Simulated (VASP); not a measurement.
A run of VASP 6.6.1 is set up as follows.

The input INCAR:

```
PREC = Accurate ; ENCUT = 410
EDIFF = 1E-6 ; ISMEAR = 0
SIGMA = 0.1 ; LREAL = False
LASPH = True ; NELM = 120
ALGO = Normal ; ISIF = 2
LWAVE = False ; LCHARG = False
LDIPOL = True ; IDIPOL = 3
DIPOL = 0.5 0.5 0.500 ; NBANDS = 16
GGA_COMPAT = False ; NELMDL = -8
```

The input KPOINTS:

```
Automatic mesh
0
Gamma
  12 12 1
```

The input POSCAR:

```
SiGe
1.0
    3.9800000000      0.0000000000      0.0000000000
   -1.9900000000      3.4467811071      0.0000000000
    0.0000000000      0.0000000000     28.0000000000
Si Ge
1 1
Direct
    0.3333333333      0.6666666667      0.5127500000
    0.6666666667      0.3333333333      0.4872500000
```

Potentials or basis: VASP PAW LDA potentials, release 64 (Si, Ge_d).

Command:

```bash
$ cat potpaw_LDA.64/Si/POTCAR potpaw_LDA.64/Ge_d/POTCAR > POTCAR
$ mpirun -np 1 vasp_std > vasp.out
```

Q: Predict the largest force.

A: 0.731 eV/Å.

Q: What does it give for the band gap on the k mesh?

A: 0.03 eV.

Forces in eV/Å, atoms in the order of the input:
```
Si   0.000  0.000 -0.731
Ge   0.000  0.000  0.731
```

Caveat: semilocal functionals underestimate gaps, and a narrow one can read as zero.

The LDA single point behind this (2 atoms in its input) took 3.4 min of wall time on one MPI rank of Intel Xeon (Emerald Rapids). The host was shared with other jobs, which can slow a run.
